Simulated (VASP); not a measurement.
# HC8Cl in VASP: further runs

The runs below take HC8Cl through single point, with PBE+D3(BJ).

All numbers are computed with VASP 6.6.1; they aren't measurements. Logs are shortened: lines on timing, memory, paths and dates and some standing lists are left out, and cuts for length are marked.

## 1. The cell of the first run

The cell holds a slab with vacuum, 10 atoms: a = 4.931 Å, b = 4.931 Å, c = 18.000 Å, α = 90.00°, β = 90.00°, γ = 120.00°.

## 2. Single point, PBE+D3(BJ)

Input file INCAR:

```
PREC     = Accurate       # precision mode
ENCUT    = 520            # plane-wave cutoff, eV
EDIFF    = 1E-6           # SCF threshold, eV
ISMEAR   = 0              # smearing method
SIGMA    = 0.1            # smearing width, eV
LREAL    = F              # projectors in reciprocal space
LASPH    = T              # aspherical terms in the spheres
NELM     = 120            # most SCF steps
ALGO     = Normal         # electronic algorithm
ISIF     = 2              # what is computed and relaxed
LWAVE    = F              # write WAVECAR
LCHARG   = F              # write CHGCAR
LDIPOL   = T            
IDIPOL   = 3            
DIPOL    = 0.5 0.5 0.245
GGA      = PE             # functional
IVDW     = 12             # dispersion correction
NBANDS   = 31             # bands
GGA_COMPAT= F            
NELMDL   = -8
```

Input file KPOINTS:

```
Automatic mesh
0
Gamma
  6 6 1
```

Input file POSCAR:

```
HC8Cl
1.0
    4.9314011751      0.0000000000      0.0000000000
   -2.4657005876      4.2707186939      0.0000000000
    0.0000000000      0.0000000000     18.0000000000
C Cl H
8 1 1
Direct
    0.1666666667      0.3333333333      0.2222222222
    0.1666666667      0.8333333333      0.2222222222
    0.6666666667      0.3333333333      0.2222222222
    0.6666666667      0.8333333333      0.2222222222
    0.3333333333      0.1666666667      0.2222222222
    0.3333333333      0.6666666667      0.2222222222
    0.8333333333      0.1666666667      0.2222222222
    0.8333333333      0.6666666667      0.2222222222
    0.0358721973      0.3333333333      0.3377777778
    0.2974611360      0.3333333333      0.3377777778
```

Potentials or basis: VASP PAW PBE potentials, release 64 (C, Cl, H).

On the command line:

```console
> cat potpaw_PBE.64/C/POTCAR potpaw_PBE.64/Cl/POTCAR potpaw_PBE.64/H/POTCAR > POTCAR
> mpirun -np 1 vasp_std > vasp.out
```

OUTCAR:

```text
PREC = Accurate
   ENCUT = 520
   EDIFF = 1E-6
   ISMEAR = 0
   LREAL = F
   LASPH = T
   NELM = 120
   ISIF = 2
   GGA = PE
   IVDW = 12
   NELMDL = -8
 IVDW          = 12

 ion  position               nearest neighbor table
   1  0.167  0.333  0.222-   5 1.42   7 1.42   6 1.42   9 2.18
   2  0.167  0.833  0.222-   6 1.42   8 1.42   5 1.42
   3  0.667  0.333  0.222-   7 1.42   5 1.42   8 1.42
   4  0.667  0.833  0.222-   8 1.42   6 1.42   7 1.42
   5  0.333  0.167  0.222-   1 1.42   3 1.42   2 1.42
   6  0.333  0.667  0.222-   2 1.42   4 1.42   1 1.42
   7  0.833  0.167  0.222-   3 1.42   1 1.42   4 1.42   9 2.28
   8  0.833  0.667  0.222-   4 1.42   2 1.42   3 1.42
   9  0.036  0.333  0.338-  10 1.29   1 2.18   7 2.28
  10  0.297  0.333  0.338-   9 1.29

  LATTYP: Found a hexagonal cell.
 ALAT       =     4.9314011751
 C/A-ratio  =     3.6500782153

  Lattice vectors:

 A1 = (   4.9314011751,   0.0000000000,   0.0000000000)
 A2 = (  -2.4657005876,   4.2707186939,   0.0000000000)
 A3 = (   0.0000000000,   0.0000000000,  18.0000000000)

Analysis of symmetry for initial positions (statically):
=====================================================================
 Subroutine PRICEL returns:
 Original cell was already a primitive cell.

 Routine SETGRP: Setting up the symmetry group for a
 hexagonal supercell.

 Subroutine GETGRP returns: Found  1 space group operations
 (whereof  1 operations were pure point group operations)
 out of a pool of 24 trial point group operations.

The static configuration has the point symmetry C_1 .

Analysis of symmetry for dynamics (positions and initial velocities):
=====================================================================
 Subroutine PRICEL returns:
 Original cell was already a primitive cell.

 Routine SETGRP: Setting up the symmetry group for a
 hexagonal supercell.

 Subroutine GETGRP returns: Found  1 space group operations
 (whereof  1 operations were pure point group operations)
 out of a pool of 24 trial point group operations.

The dynamic configuration has the point symmetry C_1 .

 Subroutine INISYM returns: Found  1 space group operations
 (whereof  1 operations are pure point group operations),
 and found     1 'primitive' translations

----------------------------------------------------------------------------------------

                                     Primitive cell

  volume of cell :     379.0913

  direct lattice vectors                    reciprocal lattice vectors
     4.931401175  0.000000000  0.000000000     0.202782123  0.117076313  0.000000000
    -2.465700588  4.270718694  0.000000000     0.000000000  0.234152627  0.000000000
     0.000000000  0.000000000 18.000000000     0.000000000  0.000000000  0.055555556

  length of vectors
     4.931401175  4.931401175 18.000000000     0.234152627  0.234152627  0.055555556

  position of ions in fractional coordinates (direct lattice)
     0.166666667  0.333333333  0.222222222
     0.166666667  0.833333333  0.222222222
     0.666666667  0.333333333  0.222222222
     0.666666667  0.833333333  0.222222222
     0.333333333  0.166666667  0.222222222
     0.333333333  0.666666667  0.222222222
     0.833333333  0.166666667  0.222222222
     0.833333333  0.666666667  0.222222222
     0.035872197  0.333333333  0.337777778
     0.297461136  0.333333333  0.337777778

  ion indices of the primitive-cell ions
   primitive index   ion index
                 1           1
                 2           2
                 3           3
                 4           4
                 5           5
                 6           6
                 7           7
                 8           8
                 9           9
                10          10

----------------------------------------------------------------------------------------

 KPOINTS: Automatic mesh

Automatic generation of k-mesh.
 Grid dimensions read from file:
 generate k-points for:    6    6    1

 Generating k-lattice:

  Cartesian coordinates                     Fractional coordinates (reciprocal lattice)
     0.033797021  0.019512719  0.000000000     0.166666667 -0.000000000  0.000000000
     0.000000000  0.039025438  0.000000000     0.000000000  0.166666667  0.000000000
     0.000000000  0.000000000  0.055555556     0.000000000  0.000000000  1.000000000

  Length of vectors
     0.039025438  0.039025438  0.055555556

  Shift w.r.t. Gamma in fractional coordinates (k-lattice)
     0.000000000  0.000000000  0.000000000

 Subroutine IBZKPT returns following result:
 ===========================================

 Found     20 irreducible k-points:

 Following reciprocal coordinates:
            Coordinates               Weight
  0.000000  0.000000  0.000000      1.000000
  0.166667  0.000000  0.000000      2.000000
  0.000000  0.166667  0.000000      2.000000
 -0.166667  0.166667  0.000000      2.000000
  0.333333 -0.000000  0.000000      2.000000
  0.000000  0.333333  0.000000      2.000000
[... 12 lines left out ...]
  0.500000 -0.166667  0.000000      2.000000
  0.333333  0.333333  0.000000      2.000000
   k-points           NKPTS =     20   k-points in BZ     NKDIM =     20   number of bands    NBANDS=     31
   number of dos      NEDOS =    301   number of ions     NIONS =     10
   total plane-waves  NPLWV = 224000
   dimension x,y,z NGX =    40 NGY =   40 NGZ =  140
   dimension x,y,z NGXF=    80 NGYF=   80 NGZF=  280
   ions per type =               8   1   1
   NGX,Y,Z   is equivalent  to a cutoff of  13.48, 13.48, 12.93 a.u.
   NGXF,Y,Z  is equivalent  to a cutoff of  26.97, 26.97, 25.86 a.u.
 SYSTEM =  unknown system
   PREC   = accura    normal or accurate (medium, high low for compatibility)
   ISTART =      0    job   : 0-new  1-cont  2-samecut
   ICHARG =      2    charge: 1-file 2-atom 10-const
   ISPIN  =      1    spin polarized calculation?
   LNONCOLLINEAR =      F non collinear calculations
   LSORBIT =      F    spin-orbit coupling
   LASPH  =      T    aspherical Exc in radial PAW
   ENCUT  =  520.0 eV  38.22 Ry    6.18 a.u.   9.17  9.17 33.47*2*pi/ulx,y,z
   NELM   =    120;   NELMIN=  2; NELMDL= -8     # of ELM steps
   EDIFF  = 0.1E-05   stopping-criterion for ELM
   LREAL  =      F    real-space projection
[... 7 lines left out ...]
   TEBEG  =    0.0;   TEEND  =   0.0 temperature during run
   PSTRESS=    0.0 pullay stress
   NELECT =      40.0000    total number of electrons
   NUPDOWN=      -1.0000    fix difference up-down
   EMIN   =  10.00;   EMAX   =-10.00  energy-range for DOS
   EFERMI =   0.00;   METHOD = LEGACY
   ISMEAR =     0;   SIGMA  =   0.10  broadening in eV -4-tet -1-fermi 0-gaus
   EFERMI_NEDOS =   21; number of points for ismear=-14 and -15
   IALGO  =     38    algorithm
   IMIX   =      4    mixing-type and parameters
     AMIX     =   0.40;   BMIX     =  1.00
     AMIX_MAG =   1.60;   BMIX_MAG =  1.00
  volume/ion in A,a.u.               =      37.91       255.82
  Fermi-wavevector in a.u.,A,eV,Ry     =   0.773595  1.461882  8.142392  0.598449
  Thomas-Fermi vector in A             =   1.875472
   LORBIT       =      0    0 simple, 1 ext, 2 COOP (PROOUT), +10 PAW based schemes
   GGA     = PE    functional components
   LHFCALC =     F    Hartree Fock is set to
   AEXX    =    0.0000 exact exchange contribution
   IVDW    =    12    specifies the selected vdW correction
   LEPSILON=     F    determine dielectric tensor
   LRPA    =     F    only Hartree local field effects (RPA)
 non-spin polarized calculation
 Gauss-broadening in eV      SIGMA  =   0.10
  energy-cutoff  :      520.00
  volume of cell :      379.09
 maximum number of plane-waves:     10258
 NGX is ok and might be reduce to    40
   NGX = 19   NGY = 19   NGZ = 67

 dipolmoment           0.000000      0.000000     -0.001004 electrons x Angstroem

 number of electron      39.9999997 magnetization

 dipolmoment           0.000000      0.000000      0.001671 electrons x Angstroem

 Free energy of the ion-electron system (eV)
  ---------------------------------------------------
  ext. energy  EPLUGINS =         0.00000000
  ---------------------------------------------------
  free energy    TOTEN  =       -76.93918330 eV

  energy without entropy =      -76.93917091  energy(sigma->0) =      -76.93917711

 E-fermi :  -2.1026     XC(G=0):  -3.0880

 val. band max:       -2.3520914173   @ k =   0.3333   0.3333   0.0000
 cond. band min:      -1.8530533890   @ k =   0.3333   0.3333   0.0000
 fundamental gap:      0.4990380282
 Fermi energy:        -2.1025723961

 k-point     1 :       0.0000    0.0000    0.0000
  band No.  band energies     occupation
      1     -22.1443      2.00000
      2     -19.6767      2.00000
      3     -16.6071      2.00000
      4     -16.5388      2.00000
      5     -16.4987      2.00000
      6     -15.5990      2.00000
[... 23 lines left out ...]
     30       4.8892      0.00000
     31       4.9162      0.00000

 k-point     2 :       0.1667    0.0000    0.0000
  band No.  band energies     occupation
      1     -21.9958      2.00000
      2     -19.7164      2.00000
      3     -17.7714      2.00000
      4     -16.9317      2.00000
      5     -16.8884      2.00000
      6     -14.9191      2.00000
[... 23 lines left out ...]
     30       5.0116      0.00000
     31       5.3877      0.00000

 k-point     3 :       0.0000    0.1667    0.0000
  band No.  band energies     occupation
      1     -21.9984      2.00000
      2     -19.7151      2.00000
      3     -17.7218      2.00000
      4     -16.9875      2.00000
      5     -16.8983      2.00000
      6     -14.9235      2.00000
[... 567 lines left out ...]
     30       4.7964      0.00000
     31       5.2721      0.00000

 k-point    20 :       0.3333    0.3333    0.0000
  band No.  band energies     occupation
      1     -21.0396      2.00000
      2     -19.8396      2.00000
      3     -19.7761      2.00000
      4     -18.7876      2.00000
      5     -14.9200      2.00000
      6     -14.8822      2.00000
[... 23 lines left out ...]
     30       4.4577      0.00000
     31       4.6918      0.00000

------------------------ aborting loop because EDIFF is reached ----------------------------------------

 vacuum level on the upper side and lower side of the slab       (xc-potential included)        -0.074        -0.014

 Edisp (eV)   -0.96378

 E8    (eV) :    -0.3014

  FORCE on cell =-STRESS in cart. coord.  units (eV):
  Direction    XX          YY          ZZ          XY          YZ          ZX
  --------------------------------------------------------------------------------------
  -------------------------------------------------------------------------------------
  Total       1.56250     1.04681    16.26950     1.49749     0.65150    -0.32057
  in kB       6.60368     4.42419    68.76081     6.32895     2.75346    -1.35484
  external pressure =       26.60 kB  Pullay stress =        0.00 kB

 VOLUME and BASIS-vectors are now :
 -----------------------------------------------------------------------------
  energy-cutoff  :      520.00
  volume of cell :      379.09
      direct lattice vectors                 reciprocal lattice vectors
     4.931401175  0.000000000  0.000000000     0.202782123  0.117076313  0.000000000
    -2.465700588  4.270718694  0.000000000     0.000000000  0.234152627  0.000000000
     0.000000000  0.000000000 18.000000000     0.000000000  0.000000000  0.055555556

 POSITION                                       TOTAL-FORCE (eV/Angst)
 -----------------------------------------------------------------------------------
      0.00000      1.42357      4.00000         0.983268      0.256466     -2.904513
     -1.23285      3.55893      4.00000         0.002274     -0.049111     -0.112092
      2.46570      1.42357      4.00000         0.074915      0.014756     -0.402155
      1.23285      3.55893      4.00000        -0.081142      0.250988     -0.355283
      1.23285      0.71179      4.00000        -0.064838     -0.138768     -0.598062
     -0.00000      2.84715      4.00000         0.056764      0.433882     -1.135665
      3.69855      0.71179      4.00000        -0.976236     -1.098477     -2.469643
      2.46570      2.84715      4.00000         0.159068      0.017166      0.119283
     -0.64500      1.42357      6.08000        -0.032943      0.342217      7.314491
      0.64500      1.42357      6.08000        -0.121130     -0.029120      0.543639
 -----------------------------------------------------------------------------------
    total drift:                               -0.000041      0.000010      0.000658

  FREE ENERGIE OF THE ION-ELECTRON SYSTEM (eV)
  ---------------------------------------------------
  free  energy   TOTEN  =       -77.9029620117 eV

  energy  without entropy=      -77.9029496158  energy(sigma->0) =      -77.90295581

 vacuum level on the upper side and lower side of the slab         2.308         2.298
```

It took 19 min on 1 thread of Intel Xeon 8259CL, shared host; peak memory 0.61 GiB.

What came out:

* Free energy: -77.9030 eV
* Largest force: 7.323 eV/Å
* Band gap on the k mesh: 0.50 eV
* Dispersion energy per atom: -0.096 eV

Forces in eV/Å, atoms in the order of the input:
```
C    0.983  0.256 -2.905
C    0.002 -0.049 -0.112
C    0.075  0.015 -0.402
C   -0.081  0.251 -0.355
C   -0.065 -0.139 -0.598
C    0.057  0.434 -1.136
C   -0.976 -1.098 -2.470
C    0.159  0.017  0.119
Cl  -0.033  0.342  7.314
H   -0.121 -0.029  0.544
```

Levels at points of the mesh, in eV from the valence-band top:
```csv
k point,band 17,band 18,band 19,band 20,band 21,band 22,band 23,band 24
"(0.00, 0.00, 0.00)",-2.92,-2.32,-2.00,-0.97,1.59,1.71,2.04,2.96
"(0.50, 0.00, 0.00)",-4.19,-3.75,-2.15,-0.77,2.44,2.67,4.62,5.43
"(0.00, 0.50, 0.00)",-3.74,-3.56,-2.39,-1.09,2.47,2.77,3.39,5.53
"(0.50, 0.50, 0.00)",-4.27,-3.58,-2.05,-1.13,2.57,2.87,4.55,5.44
```

(Part 1 of 2 ends here.)
